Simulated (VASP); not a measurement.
# Ga4P4CO in VASP: single point with PBE+D3(BJ)

Aim: the single point of Ga4P4CO with PBE+D3(BJ).

All numbers are computed with VASP 6.6.1; they aren't measurements. Logs are shortened: lines on timing, memory, paths and dates and some standing lists are left out, and cuts for length are marked.

## Step 1: The cell of the first run

The cell holds a slab with vacuum, 10 atoms: a = 7.762 Å, b = 7.762 Å, c = 18.397 Å, α = 90.00°, β = 90.00°, γ = 120.00°.

## Step 2: Single point, PBE+D3(BJ)

The input, INCAR:

```
SYSTEM = Ga4P4CO
  ALGO = Normal
  DIPOL = 0.5 0.5 0.250
  EDIFF = 1E-6
  ENCUT = 520
  GGA = PE
  GGA_COMPAT = .FALSE.
  IDIPOL = 3
  ISIF = 2
  ISMEAR = 0
  IVDW = 12
  LASPH = .TRUE.
  LCHARG = .TRUE.
  LDIPOL = .TRUE.
  LELF = .TRUE.
  LREAL = .FALSE.
  LVACPOTAV = .TRUE.
  LVHAR = .TRUE.
  LWAVE = .FALSE.
  NBANDS = 52
  NELM = 120
  NELMDL = -8
  PREC = Accurate
  SIGMA = 0.05
```

The input, KPOINTS:

```
k-points
0
G
  6 6 1
  0 0 0
```

The input, POSCAR:

```
Ga4P4CO
1.0
    7.7624158061      0.0000000000      0.0000000000
   -3.8812079030      6.7224492828      0.0000000000
    0.0000000000      0.0000000000     18.3968054281
Ga P C O
4 4 1 1
Direct
    0.1666666667      0.3333333333      0.2389983112
    0.1666666667      0.8333333333      0.2389983112
    0.6666666667      0.3333333333      0.2389983112
    0.6666666667      0.8333333333      0.2389983112
    0.3333333333      0.1666666667      0.2174290540
    0.3333333333      0.6666666667      0.2174290540
    0.8333333333      0.1666666667      0.2174290540
    0.8333333333      0.6666666667      0.2174290540
    0.4298990621      0.5701009379      0.3346670949
    0.5701009379      0.4298990621      0.3346670949
```

Potentials or basis: VASP PAW PBE potentials, release 64 (Ga_d, P, C, O).

Command:

```console
$ cat potpaw_PBE.64/Ga_d/POTCAR potpaw_PBE.64/P/POTCAR potpaw_PBE.64/C/POTCAR potpaw_PBE.64/O/POTCAR > POTCAR
$ mpirun -np 1 vasp_std > vasp.out
```

OUTCAR:

```text
SYSTEM = Ga4P4CO
   EDIFF = 1E-6
   ENCUT = 520
   GGA = PE
   ISIF = 2
   ISMEAR = 0
   IVDW = 12
   LASPH = .TRUE.
   LREAL = .FALSE.
   NELM = 120
   NELMDL = -8
   PREC = Accurate
 IVDW          = 12

 ion  position               nearest neighbor table
   1  0.167  0.333  0.239-   5 2.28   6 2.28   7 2.28
   2  0.167  0.833  0.239-   6 2.28   5 2.28   8 2.28
   3  0.667  0.333  0.239-  10 2.19   7 2.28   8 2.28   5 2.28
   4  0.667  0.833  0.239-   8 2.28   7 2.28   6 2.28
   5  0.333  0.167  0.217-   1 2.28   2 2.28   3 2.28
   6  0.333  0.667  0.217-   2 2.28   1 2.28   4 2.28
   7  0.833  0.167  0.217-   3 2.28   4 2.28   1 2.28
   8  0.833  0.667  0.217-   4 2.28   3 2.28   2 2.28
   9  0.430  0.570  0.335-  10 1.88
  10  0.570  0.430  0.335-   9 1.88   3 2.19

  LATTYP: Found a hexagonal cell.
 ALAT       =     7.7624158061
 C/A-ratio  =     2.3699845367

  Lattice vectors:

 A1 = (   7.7624158061,   0.0000000000,   0.0000000000)
 A2 = (  -3.8812079030,   6.7224492828,   0.0000000000)
 A3 = (   0.0000000000,   0.0000000000,  18.3968054281)

Analysis of symmetry for initial positions (statically):
=====================================================================
 Subroutine PRICEL returns:
 Original cell was already a primitive cell.

 Routine SETGRP: Setting up the symmetry group for a
 hexagonal supercell.

 Subroutine GETGRP returns: Found  2 space group operations
 (whereof  2 operations were pure point group operations)
 out of a pool of 24 trial point group operations.

The static configuration has the point symmetry C_1h.

Analysis of symmetry for dynamics (positions and initial velocities):
=====================================================================
 Subroutine PRICEL returns:
 Original cell was already a primitive cell.

 Routine SETGRP: Setting up the symmetry group for a
 hexagonal supercell.

 Subroutine GETGRP returns: Found  2 space group operations
 (whereof  2 operations were pure point group operations)
 out of a pool of 24 trial point group operations.

The dynamic configuration has the point symmetry C_1h.

 Subroutine INISYM returns: Found  2 space group operations
 (whereof  2 operations are pure point group operations),
 and found     1 'primitive' translations

----------------------------------------------------------------------------------------

                                     Primitive cell

  volume of cell :     959.9903

  direct lattice vectors                    reciprocal lattice vectors
     7.762415806  0.000000000  0.000000000     0.128825874  0.074377653  0.000000000
    -3.881207903  6.722449283  0.000000000     0.000000000  0.148755306  0.000000000
     0.000000000  0.000000000 18.396805428     0.000000000  0.000000000  0.054357263

  length of vectors
     7.762415806  7.762415806 18.396805428     0.148755306  0.148755306  0.054357263

  position of ions in fractional coordinates (direct lattice)
     0.166666667  0.333333333  0.238998311
     0.166666667  0.833333333  0.238998311
     0.666666667  0.333333333  0.238998311
     0.666666667  0.833333333  0.238998311
     0.333333333  0.166666667  0.217429054
     0.333333333  0.666666667  0.217429054
     0.833333333  0.166666667  0.217429054
     0.833333333  0.666666667  0.217429054
     0.429899062  0.570100938  0.334667095
     0.570100938  0.429899062  0.334667095

  ion indices of the primitive-cell ions
   primitive index   ion index
                 1           1
                 2           2
                 3           3
                 4           4
                 5           5
                 6           6
                 7           7
                 8           8
                 9           9
                10          10

----------------------------------------------------------------------------------------

 KPOINTS: k-points

Automatic generation of k-mesh.
 Grid dimensions read from file:
 generate k-points for:    6    6    1

 Generating k-lattice:

  Cartesian coordinates                     Fractional coordinates (reciprocal lattice)
     0.021470979  0.012396275  0.000000000     0.166666667  0.000000000  0.000000000
     0.000000000  0.024792551  0.000000000     0.000000000  0.166666667  0.000000000
     0.000000000  0.000000000  0.054357263     0.000000000  0.000000000  1.000000000

  Length of vectors
     0.024792551  0.024792551  0.054357263

  Shift w.r.t. Gamma in fractional coordinates (k-lattice)
     0.000000000  0.000000000  0.000000000

 Subroutine IBZKPT returns following result:
 ===========================================

 Found     13 irreducible k-points:

 Following reciprocal coordinates:
            Coordinates               Weight
  0.000000  0.000000  0.000000      1.000000
  0.166667 -0.000000  0.000000      4.000000
 -0.166667  0.166667  0.000000      2.000000
  0.333333  0.000000  0.000000      4.000000
 -0.333333  0.333333  0.000000      2.000000
  0.500000  0.000000  0.000000      2.000000
  0.500000  0.500000  0.000000      1.000000
  0.166667  0.166667  0.000000      2.000000
 -0.166667  0.333333  0.000000      4.000000
  0.333333  0.166667  0.000000      4.000000
 -0.166667  0.500000  0.000000      4.000000
  0.500000  0.333333  0.000000      4.000000
  0.333333  0.333333  0.000000      2.000000
   k-points           NKPTS =     13   k-points in BZ     NKDIM =     13   number of bands    NBANDS=     52
   number of dos      NEDOS =    301   number of ions     NIONS =     10
   total plane-waves  NPLWV = 504000
   dimension x,y,z NGX =    60 NGY =   60 NGZ =  140
   dimension x,y,z NGXF=   120 NGYF=  120 NGZF=  280
   ions per type =               4   4   1   1
   NGX,Y,Z   is equivalent  to a cutoff of  12.85, 12.85, 12.65 a.u.
   NGXF,Y,Z  is equivalent  to a cutoff of  25.70, 25.70, 25.30 a.u.
 SYSTEM =  Ga4P4CO
   PREC   = accura    normal or accurate (medium, high low for compatibility)
   ISTART =      0    job   : 0-new  1-cont  2-samecut
   ICHARG =      2    charge: 1-file 2-atom 10-const
   ISPIN  =      1    spin polarized calculation?
   LNONCOLLINEAR =      F non collinear calculations
   LSORBIT =      F    spin-orbit coupling
   LASPH  =      T    aspherical Exc in radial PAW
   ENCUT  =  520.0 eV  38.22 Ry    6.18 a.u.  14.43 14.43 34.21*2*pi/ulx,y,z
   NELM   =    120;   NELMIN=  2; NELMDL= -8     # of ELM steps
   EDIFF  = 0.1E-05   stopping-criterion for ELM
   LREAL  =      F    real-space projection
   EDIFFG = 0.1E-04   stopping-criterion for IOM
   NSW    =      0    number of steps for IOM
   IBRION =     -1    ionic relax: 0-MD 1-quasi-New 2-CG
   NFREE  =      0    steps in history (QN), initial steepest desc. (CG)
   ISIF   =      2    stress and relaxation
   ISYM   =      2    0-nonsym 1-usesym 2-fastsym
   POTIM  = 0.5000    time-step for ionic-motion
   TEBEG  =    0.0;   TEEND  =   0.0 temperature during run
   PSTRESS=    0.0 pullay stress
   NELECT =      82.0000    total number of electrons
   NUPDOWN=      -1.0000    fix difference up-down
   EMIN   =  10.00;   EMAX   =-10.00  energy-range for DOS
   EFERMI =   0.00;   METHOD = LEGACY
   ISMEAR =     0;   SIGMA  =   0.05  broadening in eV -4-tet -1-fermi 0-gaus
   EFERMI_NEDOS =   21; number of points for ismear=-14 and -15
   IALGO  =     38    algorithm
   IMIX   =      4    mixing-type and parameters
     AMIX     =   0.40;   BMIX     =  1.00
     AMIX_MAG =   1.60;   BMIX_MAG =  1.00
  volume/ion in A,a.u.               =      96.00       647.83
  Fermi-wavevector in a.u.,A,eV,Ry     =   0.720981  1.362457  7.072494  0.519814
  Thomas-Fermi vector in A             =   1.810572
   LORBIT       =      0    0 simple, 1 ext, 2 COOP (PROOUT), +10 PAW based schemes
   GGA     = PE    functional components
   LHFCALC =     F    Hartree Fock is set to
   AEXX    =    0.0000 exact exchange contribution
   IVDW    =    12    specifies the selected vdW correction
   LEPSILON=     F    determine dielectric tensor
   LRPA    =     F    only Hartree local field effects (RPA)
 non-spin polarized calculation
 Gauss-broadening in eV      SIGMA  =   0.05
  energy-cutoff  :      520.00
  volume of cell :      959.99
 maximum number of plane-waves:     25887
 NGX is ok and might be reduce to    60
   NGX = 29   NGY = 29   NGZ = 69

 dipolmoment           0.000000      0.000000     -0.020059 electrons x Angstroem

 number of electron      82.0000012 magnetization

 dipolmoment           0.000000      0.000000      0.183184 electrons x Angstroem

 Free energy of the ion-electron system (eV)
  ---------------------------------------------------
  ext. energy  EPLUGINS =         0.00000000
  ---------------------------------------------------
  free energy    TOTEN  =       -41.24954643 eV

  energy without entropy =      -41.23656937  energy(sigma->0) =      -41.24305790

 E-fermi :  -3.6829     XC(G=0):  -2.6106

 val. band max:       -3.7113155104   @ k =   0.5000   0.3333   0.0000
 cond. band min:      -3.6641633008   @ k =   0.1667  -0.0000   0.0000
 fundamental gap:      0.0471522096
 Fermi energy:        -3.6828504193

 k-point     1 :       0.0000    0.0000    0.0000
  band No.  band energies     occupation
      1     -20.4530      2.00000
      2     -18.6761      2.00000
      3     -18.6269      2.00000
      4     -18.6022      2.00000
      5     -18.6008      2.00000
      6     -18.5562      2.00000
[... 44 lines left out ...]
     51       0.2155      0.00000
     52       0.8428      0.00000

 k-point     2 :       0.1667   -0.0000    0.0000
  band No.  band energies     occupation
      1     -20.4528      2.00000
      2     -18.6725      2.00000
      3     -18.6246      2.00000
      4     -18.6011      2.00000
      5     -18.5995      2.00000
      6     -18.5579      2.00000
[... 44 lines left out ...]
     51       0.2344      0.00000
     52       0.8442      0.00000

 k-point     3 :      -0.1667    0.1667    0.0000
  band No.  band energies     occupation
      1     -20.4527      2.00000
      2     -18.6747      2.00000
      3     -18.6260      2.00000
      4     -18.5999      2.00000
      5     -18.5990      2.00000
      6     -18.5563      2.00000
[... 44 lines left out ...]
     51       0.2131      0.00000
     52       0.8794      0.00000
[... 441 lines left out ...]
 k-point    12 :       0.5000    0.3333    0.0000
  band No.  band energies     occupation
      1     -20.4521      2.00000
      2     -18.6681      2.00000
      3     -18.6218      2.00000
      4     -18.5946      2.00000
      5     -18.5926      2.00000
      6     -18.5588      2.00000
[... 44 lines left out ...]
     51       0.9195      0.00000
     52       1.2943      0.00000

 k-point    13 :       0.3333    0.3333    0.0000
  band No.  band energies     occupation
      1     -20.4521      2.00000
      2     -18.6621      2.00000
      3     -18.6189      2.00000
      4     -18.5957      2.00000
      5     -18.5924      2.00000
      6     -18.5624      2.00000
[... 44 lines left out ...]
     51       0.9575      0.00000
     52       0.9971      0.00000

------------------------ aborting loop because EDIFF is reached ----------------------------------------

 Edisp (eV)   -1.27606

 E8    (eV) :    -0.5565

  FORCE on cell =-STRESS in cart. coord.  units (eV):
  Direction    XX          YY          ZZ          XY          YZ          ZX
  --------------------------------------------------------------------------------------
  -------------------------------------------------------------------------------------
  Total      -7.16923    -1.21990    -0.15066     5.15227     0.26687    -0.46222
  in kB     -11.96510    -2.03595    -0.25145     8.59889     0.44539    -0.77143
  external pressure =       -4.75 kB  Pullay stress =        0.00 kB

 VOLUME and BASIS-vectors are now :
 -----------------------------------------------------------------------------
  energy-cutoff  :      520.00
  volume of cell :      959.99
      direct lattice vectors                 reciprocal lattice vectors
     7.762415806  0.000000000  0.000000000     0.128825874  0.074377653  0.000000000
    -3.881207903  6.722449283  0.000000000     0.000000000  0.148755306  0.000000000
     0.000000000  0.000000000 18.396805428     0.000000000  0.000000000  0.054357263

 POSITION                                       TOTAL-FORCE (eV/Angst)
 -----------------------------------------------------------------------------------
      0.00000      2.24082      4.39681         0.144657     -0.448302      0.294562
     -1.94060      5.60204      4.39681        -0.656864      0.379241     -0.101967
      3.88121      2.24082      4.39681        -0.817588      0.472035      1.255272
      1.94060      5.60204      4.39681         0.460569      0.098875      0.294562
      1.94060      1.12041      4.00000        -0.199331     -0.846706     -0.580525
     -0.00000      4.48163      4.00000         0.391991     -0.226316     -0.246056
      5.82181      1.12041      4.00000         0.097643     -0.056374      0.030320
      3.88121      4.48163      4.00000         0.633603      0.595979     -0.580525
      1.12438      3.83247      6.15681         3.574715     -2.063863      0.015549
      2.75683      2.88997      6.15681        -3.629394      2.095432     -0.381192
 -----------------------------------------------------------------------------------
    total drift:                               -0.000062      0.000035      0.000010

  FREE ENERGIE OF THE ION-ELECTRON SYSTEM (eV)
  ---------------------------------------------------
  free  energy   TOTEN  =       -42.5256111066 eV

  energy  without entropy=      -42.5126340397  energy(sigma->0) =      -42.51912257

 vacuum level on the upper side and lower side of the slab         2.228         1.593
```

Wall time 60 min (1 thread of Intel Xeon 8259CL, shared host); peak memory 1.3 GiB.

What came out:

- Free energy: -42.5256 eV
- Largest force: 4.208 eV/Å
- Band gap on the k mesh: 0.05 eV (least direct gap 0.06 eV)
- Dispersion energy per atom: -0.128 eV

Forces on the atoms (eV/Å):
```
Ga   0.145 -0.448  0.295
Ga  -0.657  0.379 -0.102
Ga  -0.818  0.472  1.255
Ga   0.461  0.099  0.295
P   -0.199 -0.847 -0.581
P    0.392 -0.226 -0.246
P    0.098 -0.056  0.030
P    0.634  0.596 -0.581
C    3.575 -2.064  0.016
O   -3.629  2.095 -0.381
```

Caveat: semilocal functionals underestimate gaps, and a narrow one can read as zero.
